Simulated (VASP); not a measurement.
PtS2: single point with r2SCAN

PtS2, a slab with vacuum:

```xyz
3
Lattice="3.6441 0.0000 0.0000 -1.8221 3.1559 0.0000 0.0000 0.0000 29.6850" Properties=species:S:1:pos:R:3 pbc="T T T"
Pt    0.0000    0.0000    9.0000
S     0.0000    2.1039   10.1836
S     1.8221    1.0520    7.8164
```

This cell differs from its parent crystal: strain +3.0%.

| Item | Value |
| --- | --- |
| Program | VASP 6.6.1 |
| Task | single point |
| Functional | r2SCAN |
| Potentials or basis | VASP PAW PBE potentials, release 64 (Pt, S) |
| Cutoff | 520 eV |
| k mesh | 12 × 12 × 1 |
| Occupations | gaussian, width 0.01 eV |
| Spin | non-collinear spin, zero start, spin-orbit coupling |
| Starting moments | [[0.0, 0.0, 0.0], [0.0, 0.0, 0.0], [0.0, 0.0, 0.0]] μB |

```
Largest force                                         : 0.032 eV/Å
Net moment                                            : 0.00 μB per cell
Valence electrons inside the program's atomic spheres : Pt 9.32; S 3.63
Work function of the upper face                       : 6.51 eV
Work function of the lower face                       : 6.51 eV
```

Forces on the atoms (eV/Å):
```
Pt   0.000  0.000  0.000
S    0.000  0.000  0.032
S    0.000  0.000 -0.032
```

Moments on the atoms (μB; x, y, z):
```
Pt  0.00 0.00 0.00
S   0.00 0.00 0.00
S   0.00 0.00 0.00
```

Run time: 2.3 h on 1 thread of Oxide Virtual Turin-like Processor (shared host), peak memory 1.6 GiB.

Caveat: the cell differs from its parent crystal (strain +3.0%); the PAW data sets were made with another functional, which shifts forces and pressure a little.
